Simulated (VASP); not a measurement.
# TiSi2 (Cmcm) in VASP: single point with PBEsol

Aim: the single point of TiSi2 with PBEsol.

Program: VASP 6.6.1. These are calculated values, not measurements. Logs are shortened: lines on timing, memory, paths and dates and some standing lists are left out, and cuts for length are marked.

### Step 1. The cell of the first run

Symmetry: Cmcm, No. 63, orthorhombic system. The conventional cell has a = 3.517 Å, b = 13.348 Å, c = 3.556 Å, α = 90.00°, β = 90.00°, γ = 90.00°. Within 3.6 Å of Ti (site symmetry m2m) lie 10 Si at 2.56 to 2.79 Å and 6 Ti at 3.26 to 3.56 Å. Si (site symmetry m2m) has 6 Si at 2.39 to 3.10 Å and 6 Ti at 2.56 to 2.79 Å within 3.2 Å. Si (site symmetry m2m) has 8 Si at 2.50 to 3.10 Å and 4 Ti at 2.64 to 2.65 Å within 3.3 Å.

### Step 2. Single point, PBEsol

The input, INCAR:

```
SYSTEM = TiSi2
ALGO     = Normal         ! electronic algorithm
EDIFF    = 1E-7           ! SCF threshold, eV
ENCUT    = 520            ! plane-wave cutoff, eV
GGA      = PS             ! functional
ISIF     = 2              ! what is computed and relaxed
ISMEAR   = 0              ! smearing method
LASPH    = .TRUE.         ! aspherical terms in the spheres
LCHARG   = .TRUE.         ! write CHGCAR
LELF     = .TRUE.         ! ELF
LREAL    = .FALSE.        ! projectors in reciprocal space
LVHAR    = .TRUE.       
LWAVE    = .FALSE.        ! write WAVECAR
NBANDS   = 29             ! bands
NELM     = 100            ! most SCF steps
PREC     = Accurate       ! precision mode
SIGMA    = 0.1            ! smearing width, eV
```

The input, KPOINTS:

```
k-points
0
G
  10 10 10
  0 0 0
```

The input, POSCAR:

```
TiSi2
1.0
    1.7584749826     -6.6738022905      0.0000000000
    1.7584749826      6.6738022905      0.0000000000
    0.0000000000      0.0000000000      3.5555051250
Ti Si
2 4
Direct
    0.8975175633      0.1024824367      0.7500000000
    0.1024824367      0.8975175633      0.2500000000
    0.5599951696      0.4400048304      0.7500000000
    0.4400048304      0.5599951696      0.2500000000
    0.2497243708      0.7502756292      0.7500000000
    0.7502756292      0.2497243708      0.2500000000
```

Potentials or basis: VASP PAW PBE potentials, release 64 (Ti_sv, Si).

Started as:

```console
cat potpaw_PBE.64/Ti_sv/POTCAR potpaw_PBE.64/Si/POTCAR > POTCAR
mpirun -np 1 vasp_std > vasp.out
```

OUTCAR:

```text
SYSTEM = TiSi2
   EDIFF = 1E-7
   ENCUT = 520
   GGA = PS
   ISIF = 2
   ISMEAR = 0
   LASPH = .TRUE.
   LREAL = .FALSE.
   NELM = 100
   PREC = Accurate

 ion  position               nearest neighbor table
   1  0.898  0.102  0.750-   4 2.56   4 2.56   4 2.56   4 2.56   5 2.64   5 2.64   6 2.65   6 2.65
                             3 2.79   3 2.79
   2  0.102  0.898  0.250-   3 2.56   3 2.56   3 2.56   3 2.56   6 2.64   6 2.64   5 2.65   5 2.65
                             4 2.79   4 2.79
   3  0.560  0.440  0.750-   4 2.39   4 2.39   2 2.56   2 2.56   2 2.56   2 2.56   1 2.79   1 2.79
                             5 3.08   5 3.08   6 3.10   6 3.10
   4  0.440  0.560  0.250-   3 2.39   3 2.39   1 2.56   1 2.56   1 2.56   1 2.56   2 2.79   2 2.79
                             6 3.08   6 3.08   5 3.10   5 3.10
   5  0.250  0.750  0.750-   6 2.50   6 2.50   6 2.50   6 2.50   1 2.64   1 2.64   2 2.65   2 2.65
                             3 3.08   3 3.08   4 3.10   4 3.10
   6  0.750  0.250  0.250-   5 2.50   5 2.50   5 2.50   5 2.50   2 2.64   2 2.64   1 2.65   1 2.65
                             4 3.08   4 3.08   3 3.10   3 3.10

  LATTYP: Found a base centered orthorhombic cell.
 ALAT       =     3.5169499652
 B/A-ratio  =     3.7952216304
 C/A-ratio  =     1.0109626694

  Lattice vectors:

 A1 = (   1.7584749826,  -6.6738022905,   0.0000000000)
 A2 = (   1.7584749826,   6.6738022905,   0.0000000000)
 A3 = (   0.0000000000,   0.0000000000,   3.5555051250)

Analysis of symmetry for initial positions (statically):
=====================================================================
 Subroutine PRICEL returns:
 Original cell was already a primitive cell.

 Routine SETGRP: Setting up the symmetry group for a
 base centered orthorhombic supercell.

 Subroutine GETGRP returns: Found  8 space group operations
 (whereof  4 operations were pure point group operations)
 out of a pool of  8 trial point group operations.

The static configuration has the point symmetry C_2h.
 The point group associated with its full space group is D_2h.

Analysis of symmetry for dynamics (positions and initial velocities):
=====================================================================
 Subroutine PRICEL returns:
 Original cell was already a primitive cell.

 Routine SETGRP: Setting up the symmetry group for a
 base centered orthorhombic supercell.

 Subroutine GETGRP returns: Found  8 space group operations
 (whereof  4 operations were pure point group operations)
 out of a pool of  8 trial point group operations.

[... 113 lines left out ...]
   IBRION =     -1    ionic relax: 0-MD 1-quasi-New 2-CG
   NFREE  =      0    steps in history (QN), initial steepest desc. (CG)
   ISIF   =      2    stress and relaxation
   ISYM   =      2    0-nonsym 1-usesym 2-fastsym
   POTIM  = 0.5000    time-step for ionic-motion
   TEBEG  =    0.0;   TEEND  =   0.0 temperature during run
   PSTRESS=    0.0 pullay stress
   NELECT =      40.0000    total number of electrons
   NUPDOWN=      -1.0000    fix difference up-down
   EMIN   =  10.00;   EMAX   =-10.00  energy-range for DOS
   EFERMI =   0.00;   METHOD = LEGACY
   ISMEAR =     0;   SIGMA  =   0.10  broadening in eV -4-tet -1-fermi 0-gaus
   EFERMI_NEDOS =   21; number of points for ismear=-14 and -15
   IALGO  =     38    algorithm
   IMIX   =      4    mixing-type and parameters
     AMIX     =   0.40;   BMIX     =  1.00
     AMIX_MAG =   1.60;   BMIX_MAG =  1.00
  volume/ion in A,a.u.               =      13.91        93.86
  Fermi-wavevector in a.u.,A,eV,Ry     =   1.281193  2.421104 22.333357  1.641455
  Thomas-Fermi vector in A             =   2.413577
   LORBIT       =      0    0 simple, 1 ext, 2 COOP (PROOUT), +10 PAW based schemes
   GGA     = PS    functional components
   LHFCALC =     F    Hartree Fock is set to
   AEXX    =    0.0000 exact exchange contribution
   IVDW    =     0    specifies the selected vdW correction
   LEPSILON=     F    determine dielectric tensor
   LRPA    =     F    only Hartree local field effects (RPA)
 non-spin polarized calculation
 Gauss-broadening in eV      SIGMA  =   0.10
  energy-cutoff  :      520.00
  volume of cell :       83.45
 maximum number of plane-waves:      2283
 NGX is ok and might be reduce to    54

 number of electron      40.0000001 magnetization

 Free energy of the ion-electron system (eV)
  ---------------------------------------------------
  ext. energy  EPLUGINS =         0.00000000
  ---------------------------------------------------
  free energy    TOTEN  =       -43.69595483 eV

  energy without entropy =      -43.68821988  energy(sigma->0) =      -43.69208736

 E-fermi :  10.7093     XC(G=0): -11.8201

 val. band max:       10.7090288568   @ k =   0.4000   0.0000   0.0000
 cond. band min:      10.7277551247   @ k =   0.5000   0.5000   0.4000
 fundamental gap:      0.0187262679
 Fermi energy:        10.7093224879

 k-point     1 :       0.0000    0.0000    0.0000
  band No.  band energies     occupation
      1     -45.8001      2.00000
      2     -45.7885      2.00000
      3     -22.2637      2.00000
      4     -22.2268      2.00000
      5     -22.2241      2.00000
      6     -22.2087      2.00000
[... 757 lines left out ...]
     28      14.1365      0.00000
     29      14.2028      0.00000

 [... further k-points ...]

------------------------ aborting loop because EDIFF is reached ----------------------------------------

  FORCE on cell =-STRESS in cart. coord.  units (eV):
  Direction    XX          YY          ZZ          XY          YZ          ZX
  --------------------------------------------------------------------------------------
  -------------------------------------------------------------------------------------
  Total        0.0837637      0.0564235      0.0940257      0.0000000      0.0000000      0.0000000
  in kB        1.6081461      1.0832533      1.8051621      0.0000000      0.0000000      0.0000000
  external PRESSURE =       1.4988538 kB  Pullay stress =       0.0000000 kB

 VOLUME and BASIS-vectors are now :
 -----------------------------------------------------------------------------
  energy-cutoff  :      520.00
  volume of cell :       83.45
      direct lattice vectors                 reciprocal lattice vectors
     1.758474983 -6.673802291  0.000000000     0.284337284 -0.074919810  0.000000000
     1.758474983  6.673802291  0.000000000     0.284337284  0.074919810  0.000000000
     0.000000000  0.000000000  3.555505125     0.000000000  0.000000000  0.281253989

 POSITION                                       TOTAL-FORCE (eV/Angst)
 -----------------------------------------------------------------------------------
      1.75847     -5.30591      2.66663         0.000000     -0.001161      0.000000
      1.75847      5.30591      0.88888         0.000000      0.001161     -0.000000
      1.75847     -0.80079      2.66663         0.000000      0.000253     -0.000000
      1.75847      0.80079      0.88888         0.000000     -0.000253     -0.000000
      1.75847      3.34058      2.66663         0.000000      0.000240     -0.000000
      1.75847     -3.34058      0.88888         0.000000     -0.000240     -0.000000
 -----------------------------------------------------------------------------------
    total drift:                                0.000000     -0.000000     -0.000000

  FREE ENERGIE OF THE ION-ELECTRON SYSTEM (eV)
  ---------------------------------------------------
  free  energy   TOTEN  =       -43.6959548348 eV

  energy  without entropy=      -43.6882198785  energy(sigma->0) =      -43.69208736
```

stdout:

```text
POSCAR found type information on POSCAR TiSi
 POSCAR found :  2 types and       6 ions
 scaLAPACK will be used
 -----------------------------------------------------------------------------
|                                                                             |
|                                                                             |
|     You enforced a specific xc type in the INCAR file but a different       |
|     I HOPE YOU KNOW WHAT YOU ARE DOING!                                     |
|                                                                             |
 -----------------------------------------------------------------------------

 LDA part: xc-table for (Slater+PW92), standard interpolation
 POSCAR, INCAR and KPOINTS ok, starting setup
 FFT: planning ... GRIDC
 FFT: planning ... GRID_SOFT
 FFT: planning ... GRID
 WAVECAR not read
 entering main loop
```

Run time: 13 min. Hardware: 1 thread of AMD EPYC 7R13 (Zen 3), shared host; peak memory 0.5 GiB.

Results:

- Free energy: -43.6960 eV
- Pressure: 0.1 GPa
- Band gap on the k mesh: zero (bands 20 and 21 overlap by 1.01 eV)

Levels at points of the mesh, in eV from the Fermi level:
| k point | band 17 | band 18 | band 19 | band 20 | band 21 | band 22 | band 23 | band 24 |
| --- | --- | --- | --- | --- | --- | --- | --- | --- |
| (0.00, 0.00, 0.00) | -2.20 | -2.04 | -2.01 | 0.45 | 0.82 | 0.83 | 0.90 | 1.33 |
| (0.50, 0.00, 0.00) | -1.75 | -1.36 | -0.66 | -0.58 | -0.57 | 1.23 | 1.52 | 1.67 |
| (0.50, 0.50, 0.00) | -2.54 | -1.90 | -1.18 | 0.36 | 0.65 | 0.69 | 0.93 | 1.25 |
| (0.00, 0.00, 0.50) | -1.66 | -1.66 | -0.03 | -0.03 | 1.02 | 1.02 | 1.54 | 1.54 |
| (0.50, 0.00, 0.50) | -3.16 | -3.16 | -2.50 | -2.50 | 1.78 | 1.78 | 1.91 | 1.91 |
| (0.50, 0.50, 0.50) | -2.11 | -2.11 | -0.89 | -0.89 | 0.55 | 0.55 | 1.68 | 1.68 |

Caveat: the PAW data sets were made with another functional, which shifts forces and pressure a little.
